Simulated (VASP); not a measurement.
**AlIr: single point with PBEsol**

AlIr, a slab with vacuum:

```
Ir Al
1.0
     4.20021    0.00000    0.00000
     0.00000    5.14419    0.00000
     0.00000    0.00000   20.06250
Ir Al
6 6
Cartesian
  0.0000 -0.1777 7.1507
  2.1001 3.3282 8.1530
  0.0000 1.6864 9.4512
  2.1001 0.0284 10.6113
  0.0000 3.5307 11.9095
  2.1001 1.8924 12.9118
  0.0000 2.4189 6.9722
  2.1001 0.7944 8.0772
  0.0000 4.2540 9.4870
  2.1001 2.6049 10.5755
  0.0000 0.9204 11.9853
  2.1001 4.4400 13.0903
```

```yaml
Program: VASP 6.6.1
Task: single point
Functional: PBEsol
Potentials_or_basis: VASP PAW PBE potentials, release 64 (Ir, Al)
Cutoff: 400 eV
k_mesh: 10 × 8 × 1
Occupations: methfessel-paxton, width 0.1 eV
Spin: no spin polarisation
Dipole_correction: yes
Further_INCAR_settings: ALGO = Normal; EDIFF = 1e-06; NBANDS = 48; NELMDL = -8
```

The largest force is 0.069 eV/Å and the band gap on the k mesh is zero (bands 36 and 37 overlap by 0.70 eV).

Forces in eV/Å, atoms in the order of the input:
```
Ir   0.000  0.012 -0.068
Ir   0.000 -0.001 -0.014
Ir   0.000 -0.003  0.002
Ir   0.000  0.003 -0.002
Ir   0.000  0.001  0.014
Ir   0.000 -0.012  0.068
Al   0.000 -0.002 -0.019
Al   0.000  0.003  0.001
Al   0.000  0.001  0.003
Al   0.000 -0.001 -0.003
Al   0.000 -0.003 -0.001
Al   0.000  0.002  0.019
```

Levels at points of the mesh, in eV from the Fermi level:
```csv
k point,band 32,band 33,band 34,band 35,band 36,band 37,band 38,band 39,band 40,band 41
"(0.00, 0.00, 0.00)",-0.76,-0.70,-0.51,-0.12,-0.07,0.39,0.48,0.81,1.99,2.23
"(0.50, 0.00, 0.00)",-1.27,-0.98,-0.98,-0.44,-0.44,-0.15,-0.15,0.51,0.51,2.09
"(0.00, 0.50, 0.00)",-0.77,-0.49,-0.45,-0.01,0.52,0.92,1.34,2.86,3.13,3.22
"(0.50, 0.50, 0.00)",-1.10,-0.88,-0.88,-0.51,-0.51,-0.12,-0.12,1.37,1.37,1.99
```

Wall time 14 min on 1 thread of Oxide Virtual Turin-like Processor, with other jobs on the host, peak memory 0.52 GiB.

Caveat: the PAW data sets were made with another functional, which shifts forces and pressure a little; spin-orbit coupling is left out, which moves the levels of the heavy elements.
